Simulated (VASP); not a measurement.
Rb, 1 atom in the cell. The structure is cubic, space group Im-3m (No. 229). Conventional cell: a = 5.600 Å, b = 5.600 Å, c = 5.600 Å, α = 90.00°, β = 90.00°, γ = 90.00°. 

```yaml
Program: VASP 6.6.1
Task: relaxation of cell and atoms
Functional: PBEsol
Potentials_or_basis: VASP PAW PBE potentials, release 64 (Rb_sv)
Cutoff: 500 eV
k_mesh: 6 × 6 × 6
Occupations: gaussian, width 0.05 eV
Spin: no spin polarisation
Dipole_correction: no
Further_INCAR_settings: ALGO = Normal; EDIFF = 1e-07; IBRION = 2; EDIFFG = -0.03; NSW = 80; ISIF = 3
```

Potentials or basis: VASP PAW PBE potentials, release 64 (Rb_sv).

Launch:

```console
$ cat potpaw_PBE.64/Rb_sv/POTCAR > POTCAR
$ mpirun -np 1 vasp_std > vasp.out
```

Hardware: 1 thread of Intel(R) Xeon(R) Platinum 8259CL CPU @ 2.50GHz (Skylake/Cascade Lake) (shared host).

Problem. Estimate the wall time of this run.

Solution. Run time: 12 s on 1 thread of Intel(R) Xeon(R) Platinum 8259CL CPU @ 2.50GHz (Skylake/Cascade Lake), with other jobs on the host, peak memory 0.19 GiB. Counts: scf iterations 11, k points 16, ion steps 1.
